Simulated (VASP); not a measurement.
# Si8HO16 (a cell with a defect) in VASP: further runs

The runs below take Si8HO16 (a cell with a defect) through single point, with PBE, LDA.

All numbers are computed with VASP 6.6.1; they aren't measurements. Logs are shortened: lines on timing, memory, paths and dates and some standing lists are left out, and cuts for length are marked.

## (1) The cell of the first run

The cell holds a defect, 25 atoms: a = 8.726 Å, b = 8.726 Å, c = 7.186 Å, α = 65.69°, β = 65.69°, γ = 48.63°.

## (2) Single point, PBE

Input file INCAR:

```
SYSTEM = Si8HO16
  ALGO = Normal
  EDIFF = 1E-6
  ENCUT = 520
  GGA = PE
  GGA_COMPAT = .FALSE.
  ISIF = 2
  ISMEAR = -1
  LASPH = .TRUE.
  LCHARG = .FALSE.
  LREAL = .FALSE.
  LWAVE = .FALSE.
  NBANDS = 82
  NELECT = 130.0
  NELM = 120
  PREC = Accurate
  SIGMA = 0.01
```

Input file KPOINTS:

```
k-points
0
G
  1 1 1
  0 0 0
```

Input file POSCAR:

```
Si8HO16
1.0
    0.0000000000      5.0813926894      7.0944098913
    5.0813926894      0.0000000000      7.0944098913
    5.0813926894      5.0813926894      0.0000000000
Si O H
8 16 1
Direct
    0.2318149179      0.2642213627      0.4677694709
    0.7430886607      0.7559533535      0.9781948446
    0.1044756984      0.6608716682      0.1094360068
    0.5807891330      0.1605505191      0.6302865423
    0.3956487476      0.8531853780      0.3902718077
    0.9030427902      0.3412842657      0.8964606011
    0.0034662187     -0.0004754620      0.2867239407
    0.5380518694      0.4867624812      0.7538372607
    0.0915129854      0.2456748336      0.6982118549
    0.6048237662      0.7425005604      0.2115499882
    0.4662304795      0.3627638778      0.7185024020
    0.9944668051      0.8719918435      0.1857445032
    0.4408948748      0.2131024146      0.4881639819
    0.9404236200      0.7333209575      0.9834919060
    0.2232688107      0.8473262350      0.3619672086
    0.7044549255      0.3540320052      0.9184595273
   -0.0064106613      0.1958788597      0.1106040056
    0.4342437441      0.7409240453      0.6246379880
    0.3050957996      0.0960239056      0.3483086988
    0.8342971601      0.5720546449      0.8712511842
    0.3306556203      0.5735296330      0.9698123746
    0.8137898256      0.0772213848      0.4874156123
    0.0991780075      0.4942732128      0.3262182500
    0.5966732486      0.9747984313      0.8305950536
    0.7244075967      0.4149036208      0.5694514425
```

Potentials or basis: VASP PAW PBE potentials, release 64 (Si, O, H).

On the command line:

```
$ cat potpaw_PBE.64/Si/POTCAR potpaw_PBE.64/O/POTCAR potpaw_PBE.64/H/POTCAR > POTCAR
$ mpirun -np 1 vasp_gam > vasp.out
```

OUTCAR:

```text
SYSTEM = Si8HO16
   EDIFF = 1E-6
   ENCUT = 520
   GGA = PE
   ISIF = 2
   ISMEAR = -1
   LASPH = .TRUE.
   LREAL = .FALSE.
   NELECT = 130.0
   NELM = 120
   PREC = Accurate

 ion  position               nearest neighbor table
   1  0.232  0.264  0.468-  23 1.62   9 1.62  13 1.62  19 1.63   5 3.07   3 3.13   4 3.14
   2  0.743  0.756  0.978-  14 1.61  20 1.62  24 1.62  10 1.62   4 3.12   6 3.13   3 3.14
   3  0.104  0.661  0.109-  21 1.58  14 1.63  12 1.64  23 1.65   1 3.13   7 3.14   2 3.14
   4  0.581  0.161  0.630-  11 1.61  13 1.63  22 1.63  24 1.63   8 3.07   2 3.12   1 3.14
   5  0.396  0.853  0.390-  18 1.61  19 1.63  15 1.63  10 1.64   8 3.02   1 3.07   7 3.07
   6  0.903  0.341  0.896-  16 1.60  20 1.62   9 1.63  17 1.63   8 3.01   7 3.03   2 3.13
   7  0.003  1.000  0.287-  12 1.61  15 1.62  22 1.62  17 1.63   6 3.03   5 3.07   3 3.14
   8  0.538  0.487  0.754-  25 1.53  11 1.70  16 1.71  18 1.72  21 1.76   6 3.01   5 3.02   4 3.07

   9  0.092  0.246  0.698-   1 1.62   6 1.63
  10  0.605  0.743  0.212-   2 1.62   5 1.64
  11  0.466  0.363  0.719-   4 1.61   8 1.70
  12  0.994  0.872  0.186-   7 1.61   3 1.64
  13  0.441  0.213  0.488-   1 1.62   4 1.63
  14  0.940  0.733  0.983-   2 1.61   3 1.63
[... 8 lines left out ...]
  23  0.099  0.494  0.326-   1 1.62   3 1.65
  24  0.597  0.975  0.831-   2 1.62   4 1.63
  25  0.724  0.415  0.569-   8 1.53

  LATTYP: Found a body centered tetragonal cell.
 ALAT       =     7.1861744571
 C/A-ratio  =     1.9744608021

  Lattice vectors:

 A1 = (  -5.0813926894,   0.0000000000,   7.0944098913)
 A2 = (   5.0813926894,   0.0000000000,   7.0944098913)
 A3 = (   0.0000000000,   5.0813926894,  -7.0944098913)

Analysis of symmetry for initial positions (statically):
=====================================================================
 Subroutine PRICEL returns:
 Original cell was already a primitive cell.

 Routine SETGRP: Setting up the symmetry group for a
 body centered tetragonal supercell.

 Subroutine GETGRP returns: Found  1 space group operations
 (whereof  1 operations were pure point group operations)
 out of a pool of 16 trial point group operations.

The static configuration has the point symmetry C_1 .

Analysis of symmetry for dynamics (positions and initial velocities):
=====================================================================
 Subroutine PRICEL returns:
 Original cell was already a primitive cell.

 Routine SETGRP: Setting up the symmetry group for a
 body centered tetragonal supercell.

 Subroutine GETGRP returns: Found  1 space group operations
 (whereof  1 operations were pure point group operations)
 out of a pool of 16 trial point group operations.

The dynamic configuration has the point symmetry C_1 .

 Subroutine INISYM returns: Found  1 space group operations
 (whereof  1 operations are pure point group operations),
 and found     1 'primitive' translations

----------------------------------------------------------------------------------------

                                     Primitive cell

  volume of cell :     366.3632

  direct lattice vectors                    reciprocal lattice vectors
     0.000000000  5.081392689  7.094409891    -0.098398221  0.098398221  0.070478025
     5.081392689  0.000000000  7.094409891     0.098398221 -0.098398221  0.070478025
     5.081392689  5.081392689  0.000000000     0.098398221  0.098398221 -0.070478025

  length of vectors
     8.726465686  8.726465686  7.186174457     0.155985806  0.155985806  0.155985806

  position of ions in fractional coordinates (direct lattice)
     0.231814918  0.264221363  0.467769471
     0.743088661  0.755953353  0.978194845
     0.104475698  0.660871668  0.109436007
     0.580789133  0.160550519  0.630286542
     0.395648748  0.853185378  0.390271808
     0.903042790  0.341284266  0.896460601
[... 17 lines left out ...]
     0.596673249  0.974798431  0.830595054
     0.724407597  0.414903621  0.569451442

  ion indices of the primitive-cell ions
   primitive index   ion index
                 1           1
                 2           2
                 3           3
                 4           4
                 5           5
                 6           6
[... 17 lines left out ...]
                24          24
                25          25

----------------------------------------------------------------------------------------

 KPOINTS: k-points

Automatic generation of k-mesh.
 Grid dimensions read from file:
 generate k-points for:    1    1    1

 Generating k-lattice:

  Cartesian coordinates                     Fractional coordinates (reciprocal lattice)
    -0.098398221  0.098398221  0.070478025     1.000000000  0.000000000  0.000000000
     0.098398221 -0.098398221  0.070478025     0.000000000  1.000000000  0.000000000
     0.098398221  0.098398221 -0.070478025    -0.000000000 -0.000000000  1.000000000

  Length of vectors
     0.155985806  0.155985806  0.155985806

  Shift w.r.t. Gamma in fractional coordinates (k-lattice)
     0.000000000  0.000000000  0.000000000

 Subroutine IBZKPT returns following result:
 ===========================================

 Found      1 irreducible k-points:

 Following reciprocal coordinates:
            Coordinates               Weight
  0.000000  0.000000  0.000000      1.000000
   k-points           NKPTS =      1   k-points in BZ     NKDIM =      1   number of bands    NBANDS=     82
   number of dos      NEDOS =    301   number of ions     NIONS =     25
   total plane-waves  NPLWV = 264600
   dimension x,y,z NGX =    70 NGY =   70 NGZ =   54
   dimension x,y,z NGXF=   140 NGYF=  140 NGZF=  108
   ions per type =               8  16   1
   NGX,Y,Z   is equivalent  to a cutoff of  13.34, 13.34, 12.49 a.u.
   NGXF,Y,Z  is equivalent  to a cutoff of  26.67, 26.67, 24.98 a.u.
 SYSTEM =  Si8HO16
   PREC   = accura    normal or accurate (medium, high low for compatibility)
   ISTART =      0    job   : 0-new  1-cont  2-samecut
   ICHARG =      2    charge: 1-file 2-atom 10-const
   ISPIN  =      1    spin polarized calculation?
   LNONCOLLINEAR =      F non collinear calculations
   LSORBIT =      F    spin-orbit coupling
   LASPH  =      T    aspherical Exc in radial PAW
   ENCUT  =  520.0 eV  38.22 Ry    6.18 a.u.  16.23 16.23 13.36*2*pi/ulx,y,z
   NELM   =    120;   NELMIN=  2; NELMDL= -5     # of ELM steps
   EDIFF  = 0.1E-05   stopping-criterion for ELM
   LREAL  =      F    real-space projection
[... 7 lines left out ...]
   TEBEG  =    0.0;   TEEND  =   0.0 temperature during run
   PSTRESS=    0.0 pullay stress
   NELECT =     130.0000    total number of electrons
   NUPDOWN=      -1.0000    fix difference up-down
   EMIN   =  10.00;   EMAX   =-10.00  energy-range for DOS
   EFERMI =   0.00;   METHOD = LEGACY
   ISMEAR =    -1;   SIGMA  =   0.01  broadening in eV -4-tet -1-fermi 0-gaus
   EFERMI_NEDOS =   21; number of points for ismear=-14 and -15
   IALGO  =     38    algorithm
   IMIX   =      4    mixing-type and parameters
     AMIX     =   0.40;   BMIX     =  1.00
     AMIX_MAG =   1.60;   BMIX_MAG =  1.00
  volume/ion in A,a.u.               =      14.65        98.89
  Fermi-wavevector in a.u.,A,eV,Ry     =   1.159005  2.190202 18.276609  1.343293
  Thomas-Fermi vector in A             =   2.295602
   LORBIT       =      0    0 simple, 1 ext, 2 COOP (PROOUT), +10 PAW based schemes
   GGA     = PE    functional components
   LHFCALC =     F    Hartree Fock is set to
   AEXX    =    0.0000 exact exchange contribution
   IVDW    =     0    specifies the selected vdW correction
   LEPSILON=     F    determine dielectric tensor
   LRPA    =     F    only Hartree local field effects (RPA)
 non-spin polarized calculation
  energy-cutoff  :      520.00
  volume of cell :      366.36
 maximum number of plane-waves:      4932
 NGX is ok and might be reduce to    70

 number of electron     130.0000004 magnetization

 Free energy of the ion-electron system (eV)
  ---------------------------------------------------
  ext. energy  EPLUGINS =         0.00000000
  ---------------------------------------------------
  free energy    TOTEN  =      -188.47308013 eV

  energy without entropy =     -188.47308013  energy(sigma->0) =     -188.47308013

 E-fermi :   1.4823     XC(G=0):  -8.2506

 val. band max:        1.1911641281   @ k =   0.0000   0.0000   0.0000
 cond. band min:       5.5622026405   @ k =   0.0000   0.0000   0.0000
 fundamental gap:      4.3710385125
 Fermi energy:         1.4822574563

 k-point     1 :       0.0000    0.0000    0.0000
  band No.  band energies     occupation
      1     -19.5883      2.00000
      2     -18.8158      2.00000
      3     -18.8093      2.00000
      4     -18.7209      2.00000
      5     -18.7162      2.00000
      6     -18.5815      2.00000
[... 69 lines left out ...]
     76       9.0861      0.00000
     77       9.2715      0.00000
 [bands above 77 left out]

------------------------ aborting loop because EDIFF is reached ----------------------------------------

  FORCE on cell =-STRESS in cart. coord.  units (eV):
  Direction    XX          YY          ZZ          XY          YZ          ZX
  --------------------------------------------------------------------------------------
  -------------------------------------------------------------------------------------
  Total        6.6017885     10.5036443     10.3333683     -0.5386313      1.0341663      3.7699169
  in kB       28.8709052     45.9344794     45.1898292     -2.3555396      4.5226104     16.4865797
  external PRESSURE =      39.9984046 kB  Pullay stress =       0.0000000 kB

 VOLUME and BASIS-vectors are now :
 -----------------------------------------------------------------------------
  energy-cutoff  :      520.00
  volume of cell :      366.36
      direct lattice vectors                 reciprocal lattice vectors
     0.000000000  5.081392689  7.094409891    -0.098398221  0.098398221  0.070478025
     5.081392689  0.000000000  7.094409891     0.098398221 -0.098398221  0.070478025
     5.081392689  5.081392689  0.000000000     0.098398221  0.098398221 -0.070478025

 POSITION                                       TOTAL-FORCE (eV/Angst)
 -----------------------------------------------------------------------------------
      3.71953      3.55486      3.51908        -0.036236     -0.007248      0.022854
      8.81189      8.74652     10.63482        -0.032476     -0.017512     -0.001718
      3.91424      1.08697      5.42969         0.050175     -0.037133     -0.025319
      4.01855      6.15395      5.25937        -0.022862     -0.011942     -0.041370
      6.31849      3.99357      8.85974        -0.039929     -0.042375     -0.000773
      6.28947      9.14398      8.82777        -0.006341      0.056653      0.070126
[... 17 lines left out ...]
      9.17391      7.25251     11.14866        -0.004105      0.017651      0.023571
      5.00189      6.57461      8.08274        -0.038769      0.018514      0.012059
 -----------------------------------------------------------------------------------
    total drift:                                0.000396     -0.000046     -0.000144

  FREE ENERGIE OF THE ION-ELECTRON SYSTEM (eV)
  ---------------------------------------------------
  free  energy   TOTEN  =      -188.4730801290 eV

  energy  without entropy=     -188.4730801290  energy(sigma->0) =     -188.47308013
```

Wall time 92 s (1 thread of Intel Xeon (Emerald Rapids), shared host); peak memory 0.56 GiB.

Results:

- Free energy: -188.4731 eV
- Largest force: 0.171 eV/Å

Forces in eV/Å, atoms in the order of the input:
```
Si  -0.036 -0.007  0.023
Si  -0.032 -0.018 -0.002
Si   0.050 -0.037 -0.025
Si  -0.023 -0.012 -0.041
Si  -0.040 -0.042 -0.001
Si  -0.006  0.057  0.070
Si   0.022  0.019 -0.009
Si   0.144 -0.018 -0.090
O    0.042 -0.002 -0.007
O    0.039 -0.002 -0.001
O    0.002 -0.013  0.035
O   -0.033 -0.007 -0.026
O    0.015  0.007 -0.024
O   -0.002  0.030 -0.015
O    0.007  0.008  0.021
O   -0.042 -0.035 -0.009
O   -0.003 -0.001 -0.005
O   -0.024  0.043 -0.023
O    0.028  0.000  0.004
O    0.026 -0.017 -0.006
O   -0.086  0.009  0.067
O   -0.007 -0.003  0.012
O    0.004  0.006  0.016
O   -0.004  0.018  0.024
H   -0.039  0.019  0.012
```

Caveat: the k points lie up to 0.98 Å⁻¹ apart, too coarse for converged energies, forces and pressures; the cell carries a net charge on a neutralising background, which shifts energy and pressure; the cell is charged against a uniform background, so pressure and absolute levels hang on convention.

## (3) Single point, LDA

Input file INCAR:

```
PREC     = Accurate       # precision mode
ENCUT    = 520            # plane-wave cutoff, eV
EDIFF    = 1E-6           # SCF threshold, eV
ISMEAR   = -1             # smearing method
SIGMA    = 0.01           # smearing width, eV
LREAL    = F              # projectors in reciprocal space
LASPH    = T              # aspherical terms in the spheres
NELM     = 120            # most SCF steps
ALGO     = Normal         # electronic algorithm
ISIF     = 2              # what is computed and relaxed
LWAVE    = F              # write WAVECAR
LCHARG   = F              # write CHGCAR
GGA      = CA             # functional
NBANDS   = 82             # bands
NELECT   = 128.0        
GGA_COMPAT= F
```

Input file KPOINTS:

```
Automatic mesh
0
Gamma
  1 1 1
  0.25 0.25 0.25
```

Input file POSCAR:

```
Si8HO16
1.0
    0.0000000000      5.0813926894      7.0944098913
    5.0813926894      0.0000000000      7.0944098913
    5.0813926894      5.0813926894      0.0000000000
Si O H
8 16 1
Direct
    0.2503246083      0.2462767044      0.4625686854
    0.7531088414      0.7429964625      0.9577178694
    0.0806407398      0.6612725446      0.1312777266
    0.5841477835      0.1605480459      0.6266640302
    0.4119787310      0.8378682452      0.3614968032
    0.9228723252      0.3215826197      0.8808747442
   -0.0014386168     -0.0061462759      0.2982102906
    0.5017728812      0.4792148637      0.8117592869
    0.1114462494      0.2159063056      0.6890487278
    0.6092760176      0.7173300795      0.1861210872
    0.4726289871      0.3590369127      0.7271213089
    0.9753401314      0.8509400442      0.2383497328
    0.4344756503      0.2378486418      0.4818300149
    0.9348424417      0.7338471971      0.9839113352
    0.2174686211      0.8461951546      0.3811099482
    0.7225060156      0.3458621067      0.8720379929
   -0.0010659336      0.1730455760      0.0990281794
    0.5037896839      0.6779168381      0.5984687263
    0.3642854462      0.0507940193      0.3560669819
    0.8500061387      0.5561243676      0.8494050767
    0.3083476372      0.6034136636      0.9868002464
    0.8103915930      0.1022060951      0.4882401246
    0.1044425843      0.4618119777      0.3118771453
    0.6049788255      0.9636414959      0.8112146673
    0.5846740182      0.7095086692      0.6183863319
```

Potentials or basis: VASP PAW LDA potentials, release 64 (Si, O, H).

On the command line:

```
$ cat potpaw_LDA.64/Si/POTCAR potpaw_LDA.64/O/POTCAR potpaw_LDA.64/H/POTCAR > POTCAR
$ mpirun -np 1 vasp_std > vasp.out
```

Run time: 8.2 min. Hardware: 1 thread of Intel Xeon 8481C, shared host; peak memory 0.46 GiB.

Results (log left out):

```
Free energy   : -212.2427 eV
Largest force : 0.603 eV/Å
```

Forces on the atoms (eV/Å):
```
Si  -0.046 -0.016  0.006
Si  -0.003 -0.009 -0.013
Si   0.038 -0.028  0.015
Si   0.055 -0.041  0.032
Si  -0.044  0.093 -0.072
Si  -0.050 -0.003 -0.026
Si   0.034  0.042 -0.013
Si  -0.007 -0.084  0.025
O    0.176 -0.145  0.223
O    0.174 -0.173  0.244
O   -0.167  0.208  0.171
O   -0.165  0.139  0.220
O    0.087  0.162 -0.272
O    0.095  0.149 -0.264
O    0.065 -0.211  0.281
O    0.111 -0.142  0.261
O   -0.089 -0.169 -0.266
O   -0.159 -0.304 -0.496
O    0.171  0.119 -0.218
O    0.153  0.136 -0.193
O   -0.164 -0.114 -0.242
O   -0.179 -0.153 -0.227
O   -0.080  0.171  0.260
O   -0.113  0.158  0.243
H    0.105  0.218  0.321
```

Levels at points of the mesh, in eV from the Fermi level:
| k point | band 60 | band 61 | band 62 | band 63 | band 64 | band 65 | band 66 | band 67 | band 68 | band 69 |
| --- | --- | --- | --- | --- | --- | --- | --- | --- | --- | --- |
| (0.25, 0.25, 0.25) | -0.69 | -0.60 | -0.51 | -0.45 | -0.28 | 5.19 | 7.05 | 7.59 | 7.91 | 8.05 |

Caveat: the cell carries a net charge on a neutralising background, which shifts energy and pressure; the cell is charged against a uniform background, so pressure and absolute levels hang on convention.
